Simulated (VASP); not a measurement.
Si2Ni: single point with PBEsol

System: Si2Ni, a slab with vacuum.

```
Si Ni
1.0
     4.01337    0.00000    0.00000
    -2.00669    3.47568    0.00000
     0.00000    0.00000   30.84434
Si Ni
4 2
Direct
  0.66667 0.33333 0.66739
  0.00000 0.00000 0.70568
  0.33333 0.66667 0.76369
  0.66667 0.33333 0.80238
  0.33333 0.66667 0.68917
  0.00000 0.00000 0.78029
```

```
Program                : VASP 6.6.1
Task                   : single point
Functional             : PBEsol
Potentials or basis    : VASP PAW PBE potentials, release 64 (Si, Ni)
Cutoff                 : 520 eV
k mesh                 : 12 × 12 × 1
Occupations            : methfessel-paxton, width 0.1 eV
Spin                   : no spin polarisation
Dipole correction      : yes
Further INCAR settings : ALGO = Normal; EDIFF = 1e-06; NBANDS = 27; NELMDL = -8
```

| Quantity | Value |
| --- | --- |
| Largest force | 0.519 eV/Å |
| Band gap on the k mesh | zero (bands 18 and 19 overlap by 1.29 eV) |

Forces on the atoms (eV/Å):
```
Si   0.000  0.000  0.003
Si   0.000  0.000  0.214
Si   0.000  0.000 -0.159
Si   0.000  0.000 -0.063
Ni   0.000  0.000 -0.514
Ni   0.000  0.000  0.519
```

Levels at points of the mesh, in eV from the Fermi level:
| k point | band 16 | band 17 | band 18 | band 19 | band 20 | band 21 |
| --- | --- | --- | --- | --- | --- | --- |
| (0.00, 0.00, 0.00) | -0.22 | 0.62 | 0.81 | 1.00 | 1.00 | 1.59 |
| (0.50, 0.00, 0.00) | -1.99 | -1.58 | -1.22 | 0.00 | 0.38 | 1.72 |

Run time: 8.6 min on 1 thread of Intel Xeon 8481C (shared host), peak memory 0.6 GiB.

Caveat: the PAW data sets were made with another functional, which shifts forces and pressure a little. Spin polarisation is off, so any magnetic state and its effect on volume and gap are missing.
